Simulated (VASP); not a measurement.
# BaAs (F-43m) in VASP: single point with PBE+D4

Aim: the single point of BaAs with PBE+D4.

All numbers are computed with VASP 6.6.1; they aren't measurements. Logs are shortened: lines on timing, memory, paths and dates and some standing lists are left out, and cuts for length are marked.

## (1) The cell of the first run

The structure is cubic, space group F-43m (No. 216). The conventional cell has a = 6.889 Å, b = 6.889 Å, c = 6.889 Å, α = 90.00°, β = 90.00°, γ = 90.00°. Ba (site symmetry -43m) has 4 As at 2.98 Å within 3.9 Å. Within 3.9 Å of As (site symmetry -43m) lie 4 Ba at 2.98 Å.

## (2) Single point, PBE+D4

Contents of INCAR:

```
SYSTEM = BaAs
  PREC = Accurate
  ENCUT = 510
  EDIFF = 1E-6
  ISMEAR = 1
  SIGMA = 0.0317
  LREAL = .FALSE.
  LASPH = .TRUE.
  NELM = 120
  ALGO = Normal
  ISIF = 2
  LWAVE = .FALSE.
  LCHARG = .FALSE.
  GGA = PE
  IVDW = 13
  NBANDS = 20
  GGA_COMPAT = .FALSE.
```

Contents of KPOINTS:

```
Automatic mesh
0
G
  5 5 5
  0 0 0
```

Contents of POSCAR:

```
BaAs
1.0
    0.0000000000      3.4447270000      3.4447270000
    3.4447270000      0.0000000000      3.4447270000
    3.4447270000      3.4447270000      0.0000000000
Ba As
1 1
Direct
    0.0000000000      0.0000000000      0.0000000000
    0.2500000000      0.2500000000      0.2500000000
```

Potentials or basis: VASP PAW PBE potentials, release 64 (Ba_sv, As_d).

Started as:

```bash
cat potpaw_PBE.64/Ba_sv/POTCAR potpaw_PBE.64/As_d/POTCAR > POTCAR
mpirun -np 1 vasp_std > vasp.out
```

OUTCAR:

```text
SYSTEM = BaAs
   PREC = Accurate
   ENCUT = 510
   EDIFF = 1E-6
   ISMEAR = 1
   LREAL = .FALSE.
   LASPH = .TRUE.
   NELM = 120
   ISIF = 2
   GGA = PE
   IVDW = 13

 ion  position               nearest neighbor table
   1  0.000  0.000  0.000-   2 2.98   2 2.98   2 2.98   2 2.98
   2  0.250  0.250  0.250-   1 2.98   1 2.98   1 2.98   1 2.98

  LATTYP: Found a face centered cubic cell.
 ALAT       =     6.8894540000

  Lattice vectors:

 A1 = (   0.0000000000,   3.4447270000,   3.4447270000)
 A2 = (   3.4447270000,   0.0000000000,   3.4447270000)
 A3 = (   3.4447270000,   3.4447270000,   0.0000000000)

Analysis of symmetry for initial positions (statically):
=====================================================================
 Subroutine PRICEL returns:
 Original cell was already a primitive cell.

 Routine SETGRP: Setting up the symmetry group for a
 face centered cubic supercell.

 Subroutine GETGRP returns: Found 24 space group operations
 (whereof 24 operations were pure point group operations)
 out of a pool of 48 trial point group operations.

The static configuration has the point symmetry T_d .

Analysis of symmetry for dynamics (positions and initial velocities):
=====================================================================
 Subroutine PRICEL returns:
 Original cell was already a primitive cell.

 Routine SETGRP: Setting up the symmetry group for a
 face centered cubic supercell.

 Subroutine GETGRP returns: Found 24 space group operations
 (whereof 24 operations were pure point group operations)
 out of a pool of 48 trial point group operations.

The dynamic configuration has the point symmetry T_d .

 Subroutine INISYM returns: Found 24 space group operations
 (whereof 24 operations are pure point group operations),
 and found     1 'primitive' translations

----------------------------------------------------------------------------------------

                                     Primitive cell

  volume of cell :      81.7513

  direct lattice vectors                    reciprocal lattice vectors
     0.000000000  3.444727000  3.444727000    -0.145149383  0.145149383  0.145149383
     3.444727000  0.000000000  3.444727000     0.145149383 -0.145149383  0.145149383
     3.444727000  3.444727000  0.000000000     0.145149383  0.145149383 -0.145149383

  length of vectors
[... 62 lines left out ...]
   LNONCOLLINEAR =      F non collinear calculations
   LSORBIT =      F    spin-orbit coupling
   LASPH  =      T    aspherical Exc in radial PAW
   ENCUT  =  510.0 eV  37.48 Ry    6.12 a.u.   8.97  8.97  8.97*2*pi/ulx,y,z
   NELM   =    120;   NELMIN=  2; NELMDL= -5     # of ELM steps
   EDIFF  = 0.1E-05   stopping-criterion for ELM
   LREAL  =      F    real-space projection
   EDIFFG = 0.1E-04   stopping-criterion for IOM
   NSW    =      0    number of steps for IOM
   IBRION =     -1    ionic relax: 0-MD 1-quasi-New 2-CG
   NFREE  =      0    steps in history (QN), initial steepest desc. (CG)
   ISIF   =      2    stress and relaxation
   ISYM   =      2    0-nonsym 1-usesym 2-fastsym
   POTIM  = 0.5000    time-step for ionic-motion
   TEBEG  =    0.0;   TEEND  =   0.0 temperature during run
   PSTRESS=    0.0 pullay stress
   NELECT =      25.0000    total number of electrons
   NUPDOWN=      -1.0000    fix difference up-down
   EMIN   =  10.00;   EMAX   =-10.00  energy-range for DOS
   EFERMI =   0.00;   METHOD = LEGACY
   ISMEAR =     1;   SIGMA  =   0.03  broadening in eV -4-tet -1-fermi 0-gaus
   EFERMI_NEDOS =   21; number of points for ismear=-14 and -15
   IALGO  =     38    algorithm
   IMIX   =      4    mixing-type and parameters
     AMIX     =   0.40;   BMIX     =  1.00
     AMIX_MAG =   1.60;   BMIX_MAG =  1.00
  volume/ion in A,a.u.               =      40.88       275.84
  Fermi-wavevector in a.u.,A,eV,Ry     =   1.102952  2.084277 16.551536  1.216504
  Thomas-Fermi vector in A             =   2.239403
   LORBIT       =      0    0 simple, 1 ext, 2 COOP (PROOUT), +10 PAW based schemes
   GGA     = PE    functional components
   LHFCALC =     F    Hartree Fock is set to
   AEXX    =    0.0000 exact exchange contribution
   IVDW    =    13    specifies the selected vdW correction
   LEPSILON=     F    determine dielectric tensor
   LRPA    =     F    only Hartree local field effects (RPA)
 non-spin polarized calculation
 Methfessel and Paxton  Order N= 1 SIGMA  =   0.03
  energy-cutoff  :      510.00
  volume of cell :       81.75
 maximum number of plane-waves:      2156
   NGX = 17   NGY = 17   NGZ = 17

 number of electron      24.9999999 magnetization

 Free energy of the ion-electron system (eV)
  ---------------------------------------------------
  ext. energy  EPLUGINS =         0.00000000
  ---------------------------------------------------
  free energy    TOTEN  =        -7.06636381 eV

  energy without entropy =       -7.06636132  energy(sigma->0) =       -7.06636298

 E-fermi :   0.2143     XC(G=0):  -8.0079

 val. band max:        0.1985701650   @ k =   0.4000   0.2000   0.0000
 cond. band min:       0.5055997249   @ k =  -0.4000   0.4000   0.0000
 fundamental gap:      0.3070295599
 Fermi energy:         0.2142713670

 k-point     1 :       0.0000    0.0000    0.0000
  band No.  band energies     occupation
      1     -33.5389      2.00000
      2     -33.5389      2.00000
      3     -33.5389      2.00000
      4     -33.5329      2.00000
      5     -33.5329      2.00000
      6     -26.2131      2.00000
[... 219 lines left out ...]
     19       7.9470      0.00000
     20       8.9960      0.00000

------------------------ aborting loop because EDIFF is reached ----------------------------------------

  DFT-D4 for vdW energy calculation

  Edisp (eV):   -0.47347

  FORCE on cell =-STRESS in cart. coord.  units (eV):
  Direction    XX          YY          ZZ          XY          YZ          ZX
  --------------------------------------------------------------------------------------
  -------------------------------------------------------------------------------------
  Total       2.39957     2.39957     2.39957    -0.00000    -0.00000     0.00000
  in kB      47.02719    47.02719    47.02719    -0.00000    -0.00000     0.00000
  external pressure =       47.03 kB  Pullay stress =        0.00 kB

 VOLUME and BASIS-vectors are now :
 -----------------------------------------------------------------------------
  energy-cutoff  :      510.00
  volume of cell :       81.75
      direct lattice vectors                 reciprocal lattice vectors
     0.000000000  3.444727000  3.444727000    -0.145149383  0.145149383  0.145149383
     3.444727000  0.000000000  3.444727000     0.145149383 -0.145149383  0.145149383
     3.444727000  3.444727000  0.000000000     0.145149383  0.145149383 -0.145149383

 POSITION                                       TOTAL-FORCE (eV/Angst)
 -----------------------------------------------------------------------------------
      0.00000      0.00000      0.00000        -0.000000      0.000000      0.000000
      1.72236      1.72236      1.72236         0.000000     -0.000000     -0.000000
 -----------------------------------------------------------------------------------
    total drift:                                0.000000      0.000000      0.000000

  FREE ENERGIE OF THE ION-ELECTRON SYSTEM (eV)
  ---------------------------------------------------
  free  energy   TOTEN  =        -7.5398296215 eV

  energy  without entropy=       -7.5398271297  energy(sigma->0) =       -7.53982879
```

OSZICAR:

```text
N       E                     dE             d eps       ncg     rms          rms(c)
DAV:   1     0.228417823059E+03    0.22842E+03   -0.11103E+04   500   0.396E+03
DAV:   2     0.210130557673E+02   -0.20740E+03   -0.19942E+03   432   0.932E+02
DAV:   3    -0.565850084343E+01   -0.26672E+02   -0.26296E+02   428   0.126E+02
DAV:   4    -0.733860530500E+01   -0.16801E+01   -0.16765E+01   528   0.363E+01
DAV:   5    -0.739998760825E+01   -0.61382E-01   -0.61359E-01   524   0.702E+00    0.523E+00
DAV:   6    -0.710256985429E+01    0.29742E+00   -0.50322E-01   508   0.456E+00    0.333E+00
DAV:   7    -0.705705904859E+01    0.45511E-01   -0.23475E-01   460   0.214E+00    0.868E-01
DAV:   8    -0.706339704487E+01   -0.63380E-02   -0.25767E-02   540   0.191E+00    0.175E-01
DAV:   9    -0.706577831814E+01   -0.23813E-02   -0.36759E-03   452   0.563E-01    0.989E-02
DAV:  10    -0.706629598350E+01   -0.51767E-03   -0.72061E-04   448   0.126E-01    0.181E-02
DAV:  11    -0.706635580072E+01   -0.59817E-04   -0.12303E-04   460   0.891E-02    0.137E-02
DAV:  12    -0.706636156203E+01   -0.57613E-05   -0.10895E-05   460   0.285E-02    0.557E-03
DAV:  13    -0.706636392569E+01   -0.23637E-05   -0.49455E-06   380   0.196E-02    0.201E-03
DAV:  14    -0.706636381031E+01    0.11538E-06   -0.42304E-07   384   0.400E-03
   1 F= -.75398296E+01 E0= -.75398288E+01  d E =-.249181E-05
```

It took 50 s on 1 thread of AMD EPYC, shared host; peak memory 0.18 GiB.

What came out:

```yaml
Free_energy: -7.5398 eV
Pressure: 4.7 GPa
Band_gap_on_the_k_mesh: zero (an odd number of electrons rules out a gap without spin polarisation)
Dispersion_energy_per_atom: -0.237 eV
```

Levels at points of the mesh, in eV from the Fermi level:
```csv
k point,band 9,band 10,band 11,band 12,band 13,band 14,band 15,band 16,band 17,band 18
"(0.00, 0.00, 0.00)",-11.67,-8.93,-0.61,-0.61,-0.61,2.62,4.40,4.40,7.02,7.02
```

Caveat: the cell stands under pressure; spin-orbit coupling is left out, which moves the levels of the heavy elements; an odd number of electrons without spin polarisation forces a metal; a magnetic or distorted state may lie lower.

The gap in the log of VASP goes by the Fermi energy; the results here count the filled bands.